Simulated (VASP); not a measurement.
Set up this calculation in VASP 6.6.1, as the native input.

```yaml
Task: single point
Functional: PBEsol
Dispersion: D3(BJ)
Potentials_or_basis: VASP PAW PBE potentials, release 64 (P)
Cutoff: 400 eV
k_mesh: 10 × 8 × 1
Occupations: gaussian, width 0.03 eV
Spin: no spin polarisation
Dipole_correction: yes
Further_INCAR_settings: ALGO = Normal; EDIFF = 1e-06; NBANDS = 18; NELMDL = -8
```

The structure of P lies in POSCAR:

```
P
1.0
    3.2848938910      0.0000000000      0.0000000000
    0.0000000000      4.2930053305      0.0000000000
    0.0000000000      0.0000000000     27.9999999997
P
4
Direct
    0.0000000000      0.0774059212      0.2494718433
    0.5000000000      0.4225940788      0.2494718433
    0.5000000000      0.5774059212      0.3255281567
    0.0000000000      0.9225940788      0.3255281567
```

These files were run (other wordings do the same):

INCAR

```
SYSTEM = P
  ALGO = Normal
  DIPOL = 0.5 0.5 0.287
  EDIFF = 1E-6
  ENCUT = 400
  GGA = PS
  GGA_COMPAT = .False.
  IDIPOL = 3
  ISIF = 2
  ISMEAR = 0
  IVDW = 12
  LASPH = .True.
  LCHARG = .True.
  LDIPOL = .True.
  LELF = .True.
  LREAL = .False.
  LVACPOTAV = .True.
  LVHAR = .True.
  LWAVE = .False.
  NBANDS = 18
  NELM = 120
  NELMDL = -8
  PREC = Accurate
  SIGMA = 0.03
```

KPOINTS

```
k-points
0
Gamma
  10 8 1
  0 0 0
```

Potentials or basis: VASP PAW PBE potentials, release 64 (P).

The run is started by

```sh
$ cat potpaw_PBE.64/P/POTCAR > POTCAR
$ mpirun -np 1 vasp_std > vasp.out
```

It gave:

```
Largest force              : 0.024 eV/Å
Band gap on the k mesh     : 0.53 eV
Dispersion energy per atom : -0.180 eV
```

Caveat: the PAW data sets were made with another functional, which shifts forces and pressure a little.

It took 6.3 min on 1 thread of Intel(R) Xeon(R) Processor (Emerald Rapids), with other jobs on the host, peak memory 0.4 GiB.
